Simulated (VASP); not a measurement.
## OH2: single point with PBE+D3(BJ)

The system is OH2, in a box.

```
CELL_PARAMETERS angstrom
5.43132 0.00000 0.00000
-2.71566 4.70366 0.00000
0.00000 0.00000 23.04085
ATOMIC_POSITIONS crystal
O 0.97606 0.01016 0.63982
H 0.76860 0.88724 0.64075
H 0.00431 0.20339 0.64047
```

```json
{
  "Program": "VASP 6.6.1",
  "Task": "single point",
  "Functional": "PBE",
  "Dispersion": "D3(BJ)",
  "Potentials or basis": "VASP PAW PBE potentials, release 64 (O, H)",
  "Cutoff": "520 eV",
  "k mesh": "4 × 4 × 1",
  "Occupations": "gaussian, width 0.1 eV",
  "Spin": "no spin polarisation"
}
```

```yaml
Largest_force: 0.516 eV/Å
Gap_between_the_frontier_levels: 5.33 eV (least direct gap 5.34 eV)
Dispersion_energy_per_atom: -0.005 eV
```

Forces in eV/Å, atoms in the order of the input:
```
O   -0.493  0.151  0.025
H    0.344  0.279 -0.014
H    0.148 -0.430 -0.011
```

Levels at points of the mesh, in eV from the valence-band top:
| k point | band 1 | band 2 | band 3 | band 4 | band 5 | band 6 | band 7 | band 8 |
| --- | --- | --- | --- | --- | --- | --- | --- | --- |
| (0.00, 0.00, 0.00) | -17.99 | -5.76 | -2.09 | -0.01 | 5.33 | 7.29 | 7.45 | 8.06 |
| (0.50, 0.00, 0.00) | -17.99 | -5.78 | -2.12 | 0.00 | 6.86 | 7.41 | 8.86 | 8.96 |
| (0.00, 0.50, 0.00) | -17.99 | -5.78 | -2.11 | 0.00 | 7.10 | 7.27 | 8.86 | 8.95 |
| (0.50, 0.50, 0.00) | -17.99 | -5.76 | -2.14 | 0.00 | 6.57 | 7.86 | 8.82 | 9.00 |

Wall time 3.1 min on 1 thread of Intel Xeon 8259CL, on a shared host, peak memory 0.62 GiB.
